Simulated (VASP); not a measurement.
MgSnSb2: single point with PBE

The system is MgSnSb2.

```
Mg Sn Sb
1.0
     4.68252    0.00000    0.00000
    -2.34126    4.05518    0.00000
     0.00000    0.00000    7.55813
Mg Sn Sb
1 1 2
Direct
  0.33333 0.66667 0.96813
  0.66667 0.33333 0.52377
  0.33333 0.66667 0.36311
  0.66667 0.33333 0.89499
```

| Property | Result |
| --- | --- |
| Program | VASP 6.6.1 |
| Task | single point |
| Functional | PBE |
| Potentials or basis | VASP PAW PBE potentials, release 64 (Mg, Sn_d, Sb) |
| Cutoff | 600 eV |
| k mesh | 6 × 6 × 4 |
| Occupations | fermi-dirac, width 0.02 eV |
| Spin | no spin polarisation |

```json
{
  "Pressure": "0.0 GPa",
  "Largest force": "0.024 eV/Å",
  "Band gap on the k mesh": "zero (bands 13 and 14 overlap by 0.23 eV)"
}
```

Forces in eV/Å, atoms in the order of the input:
```
Mg   0.000  0.000  0.012
Sn   0.000  0.000  0.003
Sb   0.000  0.000 -0.024
Sb   0.000  0.000  0.010
```

Levels at points of the mesh, in eV from the Fermi level:
| k point | band 9 | band 10 | band 11 | band 12 | band 13 | band 14 | band 15 | band 16 | band 17 | band 18 |
| --- | --- | --- | --- | --- | --- | --- | --- | --- | --- | --- |
| (0.00, 0.00, 0.00) | -1.33 | -1.33 | -1.18 | -0.23 | 0.11 | 0.11 | 2.06 | 2.13 | 2.13 | 3.34 |
| (0.50, 0.00, 0.00) | -3.22 | -3.00 | -2.36 | -1.89 | -0.51 | 0.50 | 2.74 | 2.93 | 3.10 | 4.12 |
| (0.00, 0.00, 0.50) | -2.42 | -1.22 | -1.22 | -0.13 | -0.13 | -0.12 | 2.27 | 2.27 | 2.48 | 4.11 |
| (0.50, 0.00, 0.50) | -3.62 | -2.24 | -2.12 | -1.31 | -0.84 | 0.33 | 1.32 | 2.87 | 2.96 | 3.99 |

Run time: 46 s on 1 thread of Intel(R) Xeon(R) 6975P-C (Granite Rapids), on a shared host, peak memory 0.36 GiB.

Caveat: spin-orbit coupling is left out, which moves the levels of the heavy elements.
